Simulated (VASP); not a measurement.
**AlN: single point with RPBE**

AlN:

```xyz
2
Lattice="0.0000 2.2147 2.2147 2.2147 0.0000 2.2147 2.2147 2.2147 0.0000" Properties=species:S:1:pos:R:3 pbc="T T T"
Al    0.0000    0.0000    0.0000
N     1.1074    1.1074    1.1074
```

* Program: VASP 6.6.1
* Task: single point
* Functional: RPBE
* Potentials or basis: VASP PAW PBE potentials, release 64 (Al, N)
* Cutoff: 600 eV
* k mesh: 10 × 10 × 10
* Occupations: gaussian, width 0.02 eV
* Spin: no spin polarisation
* Dipole correction: no
* Further INCAR settings: ALGO = Normal; EDIFF = 1e-06; NBANDS = 11

```yaml
Pressure: -0.6 GPa
Band_gap_on_the_k_mesh: 3.34 eV (least direct gap 3.87 eV)
```

Levels at points of the mesh, in eV from the valence-band top:
| k point | band 2 | band 3 | band 4 | band 5 | band 6 | band 7 |
| --- | --- | --- | --- | --- | --- | --- |
| (0.00, 0.00, 0.00) | 0.00 | 0.00 | 0.00 | 3.87 | 12.26 | 12.26 |
| (0.50, 0.00, 0.00) | -5.65 | -0.47 | -0.47 | 7.09 | 9.64 | 10.96 |
| (0.50, 0.50, 0.00) | -4.74 | -1.72 | -1.72 | 3.34 | 8.47 | 13.53 |

Run time: 14 s on 1 thread of Intel Xeon 8481C (shared host), peak memory 0.15 GiB.

Caveat: the PAW data sets were made with another functional, which shifts forces and pressure a little. A k mesh can miss the band edges.
